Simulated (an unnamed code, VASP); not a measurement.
# Si2W3 in VASP and in the unnamed code

```
Si W
1.0
     6.63003    0.00000    0.00000
     0.00000    6.63003    0.00000
     0.00000    0.00000    3.31232
Si W
4 6
Direct
  0.13974 0.62873 0.00000
  0.86026 0.37127 0.00000
  0.62873 0.86026 0.00000
  0.37127 0.13974 0.00000
  0.50000 0.50000 0.00000
  0.00000 0.00000 0.00000
  0.67018 0.14885 0.50000
  0.32982 0.85115 0.50000
  0.14885 0.32982 0.50000
  0.85115 0.67018 0.50000
```

Change from the starting cell: mode 4 (33.1 1/cm) frozen in, largest displacement +0.100 Å.

Alike in both runs: task single point; functional PBE; k mesh 6 × 6 × 12; occupations gaussian, width 0.15 eV; no spin polarisation.

|  | VASP | unnamed code |
| --- | --- | --- |
| version | VASP 6.6.1 | unnamed code |
| potentials or method | VASP PAW PBE potentials, release 64 (Si, W_sv) | scalar-relativistic, plane waves, PAW |
| plane-wave cutoff (eV) | 520 | 420 |
| valence electrons in the cell | 100 | 100 |

```tsv
	VASP	unnamed code	unnamed code less VASP
gap on the k mesh at the Fermi level (eV)	none	none	-
pressure (GPa)	0.8	0.6	-0.20
traceless stress, the component that is largest in VASP (GPa)	-0.78	-0.81	-0.034
rms of the force components (eV/Å)	0.037	0.038	+0.0008
```

Atom by atom the forces differ by 0.004 eV/Å (rms over components). A gap of «none» marks a metal or a gap that the smearing closes.

Spin-orbit coupling is off throughout.

Cost of the runs:

|  | VASP | unnamed code |
| --- | --- | --- |
| wall time | not given | 35 s |
| run on | 1 core | 2 threads |
| processor | Intel Xeon Platinum 8488C (Sapphire Rapids) | Intel Xeon at 2.5 GHz (Skylake/Cascade Lake) |
| launch command | `mpirun -np 1 vasp_std > vasp.out` | `dft run input.yaml --threads 2 --pin off --max-ram 5120MiB --backend cpu --events-out ev --progress --plain --runs-dir out` |

Each time is that of a single run on a host shared with other jobs, which can slow it. A time includes anything else that the run computed. The unnamed code was a development build. These times show the scale of the cost.
